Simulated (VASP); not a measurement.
Here is a VASP 6.6.1 calculation.

Contents of POSCAR:

```
HBr
1.0
    3.3537760000      0.0000000000      0.0000000000
    1.6768880000      4.0388150000      0.0000000000
    1.6768880000      0.0000000000      4.2544000000
H Br
1 1
Direct
    0.9834730000      0.0012570000      0.0034710000
    0.4929580000      0.9972760000      0.0112540000
```

INCAR.step1

```
SYSTEM = HBr
PREC = Accurate
ENCUT = 400
EDIFF = 1E-5
ISMEAR = 0
SIGMA = 0.01
LREAL = .FALSE.
LASPH = .TRUE.
NELM = 120
ALGO = Normal
ISIF = 2
LWAVE = .TRUE.
LCHARG = .FALSE.
GGA = PE
NBANDS = 11
GGA_COMPAT = .FALSE.
```

Contents of INCAR.step2:

```
SYSTEM = HBr
PREC = Accurate
ENCUT = 400
EDIFF = 1E-6
ISMEAR = 0
SIGMA = 0.01
LREAL = .FALSE.
LASPH = .TRUE.
NELM = 120
ALGO = Normal
ISIF = 2
LWAVE = .FALSE.
LCHARG = .FALSE.
GGA = PE
LHFCALC = .TRUE.
AEXX = 0.25
PRECFOCK = Normal
ISTART = 1
NBANDS = 11
GGA_COMPAT = .FALSE.
```

KPOINTS

```
Automatic mesh
0
G
  4 3 3
  0 0 0
```

Potentials or basis: VASP PAW PBE potentials, release 64 (H, Br).

Command:

```bash
$ cat potpaw_PBE.64/H/POTCAR potpaw_PBE.64/Br/POTCAR > POTCAR
$ cp INCAR.step1 INCAR
$ mpirun -np 1 vasp_std > vasp.out
$ cp INCAR.step2 INCAR
$ mpirun -np 1 vasp_std > vasp.out
```

(1) What does it give for the largest force?

(2) What does it give for the band gap on the k mesh?

(3) Estimate the pressure.

## Answers

(1) 1.441 eV/Å.

(2) 3.57 eV (least direct gap 3.66 eV).

(3) 0.0 GPa.

Caveat: the k points lie up to 0.54 Å⁻¹ apart; the PAW data sets were made with another functional, which shifts forces and pressure a little.

Time and hardware: the PBE0 single point behind this (2 atoms in its input) took 2.4 min of wall time on one MPI rank of Intel Xeon 8481C. The host was shared with other jobs, which can slow a run.
